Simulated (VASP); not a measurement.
A run of VASP 6.6.1 is set up as follows.

Contents of INCAR:

```
SYSTEM = TaH4
ALGO = Normal
EDIFF = 1E-7
EDIFFG = -0.08
ENCUT = 500
GGA = PE
GGA_COMPAT = .False.
IBRION = 2
ISIF = 3
ISMEAR = 0
LASPH = .True.
LCHARG = .False.
LREAL = .False.
LWAVE = .False.
NELM = 120
NELMIN = 4
NSW = 36
PREC = Accurate
SIGMA = 0.15
```

Contents of KPOINTS:

```
k-points
0
Gamma
  3 3 3
  0 0 0
```

File POSCAR:

```
TaH4
1.0
    3.6885717600      0.0000000000      0.0000000000
    0.0000000000      3.6885717600      0.0000000000
    0.0000000000      0.0000000000      3.6885717600
Ta H
1 4
Direct
    0.5000000000      0.5000000000      0.5000000000
    0.0000000000      0.0000000000      0.0000000000
    0.5000000000      0.0000000000      0.0000000000
    0.0000000000      0.5000000000      0.0000000000
    0.0000000000      0.0000000000      0.5000000000
```

Potentials or basis: VASP PAW PBE potentials, release 64 (Ta_pv, H).

Run with:

```sh
$ cat potpaw_PBE.64/Ta_pv/POTCAR potpaw_PBE.64/H/POTCAR > POTCAR
$ mpirun -np 1 vasp_std > vasp.out
```

Task: Predict the space group after relaxing (to 0.1 Å).

Result: Pm-3m (No. 221).

Task: Estimate the relaxed cell.

Result: a = 3.101 Å, b = 3.101 Å, c = 3.101 Å, α = 90.00°, β = 90.00°, γ = 90.00°.

Task: What does it give for the relaxed volume?

Result: 5.97 Å³/atom.

Task: Predict the band gap on the k mesh.

Result: Zero (an odd number of electrons rules out a gap without spin polarisation).

The path:
```tsv
step	energy change (eV)	largest force (eV/Å)	pressure (GPa)	volume (Å³)
1	0.0000	0.0000	-29.74	50.19
2	-2.1718	0.0000	-23.69	37.83
3	-2.8433	0.0000	-8.07	31.57
4	-2.8857	0.0000	2.74	29.30
5	-2.8900	0.0000	-0.14	29.83
```

Caveat: the k points lie up to 0.68 Å⁻¹ apart in the final cell, too coarse for converged energies and pressures of a metal; the volume moved by over 15 % at a fixed basis, so the end points are rough; spin-orbit coupling is left out, which moves the levels of the heavy elements; an odd number of electrons without spin polarisation forces a metal; a magnetic or distorted state may lie lower.

Cost: the PBE cell relaxation behind this (5 atoms in its input) took 27 s (wall time) on one MPI rank of Intel Xeon 8481C. The host was shared, so the time is rough.
